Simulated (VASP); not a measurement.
A run of VASP 6.6.1:

File POSCAR:

```
SiC
1.0
    0.0000000000      2.1890663044      2.1890663044
    2.1890663044      0.0000000000      2.1890663044
    2.1890663044      2.1890663044      0.0000000000
Si C
1 1
Direct
    0.0000000000      0.0000000000      0.0000000000
    0.7500000000      0.7500000000      0.7500000000
```

File INCAR.step1:

```
SYSTEM = SiC
ALGO     = Normal         ! electronic algorithm
EDIFF    = 1E-5           ! SCF threshold, eV
ENCUT    = 660            ! plane-wave cutoff, eV
GGA      = PE             ! functional
GGA_COMPAT= .False.      
ISMEAR   = 0              ! smearing method
LASPH    = .True.         ! aspherical terms in the spheres
LCHARG   = .False.        ! write CHGCAR
LREAL    = .False.        ! projectors in reciprocal space
LWAVE    = .True.         ! write WAVECAR
NBANDS   = 11             ! bands
NELM     = 120            ! most SCF steps
PREC     = Accurate       ! precision mode
SIGMA    = 0.01           ! smearing width, eV
```

Contents of INCAR.step2:

```
SYSTEM = SiC
ALGO     = Normal         ! electronic algorithm
EDIFF    = 1E-6           ! SCF threshold, eV
ENCUT    = 660            ! plane-wave cutoff, eV
GGA_COMPAT= .False.      
ISIF     = 2              ! what is computed and relaxed
ISMEAR   = 0              ! smearing method
ISTART   = 1            
LASPH    = .True.         ! aspherical terms in the spheres
LCHARG   = .False.        ! write CHGCAR
LMIXTAU  = .True.       
LREAL    = .False.        ! projectors in reciprocal space
LWAVE    = .False.        ! write WAVECAR
METAGGA  = R2SCAN         ! meta-GGA
NBANDS   = 11             ! bands
NELM     = 120            ! most SCF steps
PREC     = Accurate       ! precision mode
SIGMA    = 0.01           ! smearing width, eV
```

The input KPOINTS:

```
k-points
0
Gamma
  8 8 8
  0 0 0
```

Potentials or basis: VASP PAW PBE potentials, release 64 (Si, C).

Command:

```bash
$ cat potpaw_PBE.64/Si/POTCAR potpaw_PBE.64/C/POTCAR > POTCAR
$ cp INCAR.step1 INCAR
$ mpirun -np 1 vasp_std > vasp.out
$ cp INCAR.step2 INCAR
$ mpirun -np 1 vasp_std > vasp.out
```

Hardware: 1 thread of Intel Xeon 8481C (shared host).

How long does it take, and how much memory?

It took 57 s on 1 thread of Intel Xeon 8481C (shared host), peak memory 0.15 GiB. Counts: k points 29.
